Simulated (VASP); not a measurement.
Here is a VASP 6.6.1 calculation.

File INCAR:

```
PREC     = Accurate       # precision mode
ENCUT    = 600            # plane-wave cutoff, eV
EDIFF    = 1E-6           # SCF threshold, eV
ISMEAR   = 0              # smearing method
SIGMA    = 0.02           # smearing width, eV
LREAL    = False          # projectors in reciprocal space
LASPH    = True           # aspherical terms in the spheres
NELM     = 120            # most SCF steps
ALGO     = Normal         # electronic algorithm
ISIF     = 2              # what is computed and relaxed
LWAVE    = False          # write WAVECAR
LCHARG   = False          # write CHGCAR
GGA      = RP             # functional
NBANDS   = 11             # bands
GGA_COMPAT= False
```

Contents of KPOINTS:

```
regular mesh
0
Gamma
  10 10 10
```

The input POSCAR:

```
SiC
1.0
    0.0000000000      2.2008934600      2.2008934600
    2.2008934600      0.0000000000      2.2008934600
    2.2008934600      2.2008934600      0.0000000000
Si C
1 1
Direct
    0.7500000000      0.7500000000      0.7500000000
    0.0000000000      0.0000000000      0.0000000000
```

Potentials or basis: VASP PAW PBE potentials, release 64 (Si, C).

The run is started by

```sh
$ cat potpaw_PBE.64/Si/POTCAR potpaw_PBE.64/C/POTCAR > POTCAR
$ mpirun -np 1 vasp_std > vasp.out
```

(1) Predict the pressure.

(2) Predict the band gap on the k mesh.

## Answers

(1) -0.6 GPa.

(2) 1.39 eV (least direct gap 4.51 eV).

Caveat: the PAW data sets were made with another functional, which shifts forces and pressure a little.

Cost: the RPBE single point behind this (2 atoms in its input) took 12 s of wall time on one MPI rank of Intel Xeon 8481C. The host was shared with other jobs, which can slow a run.
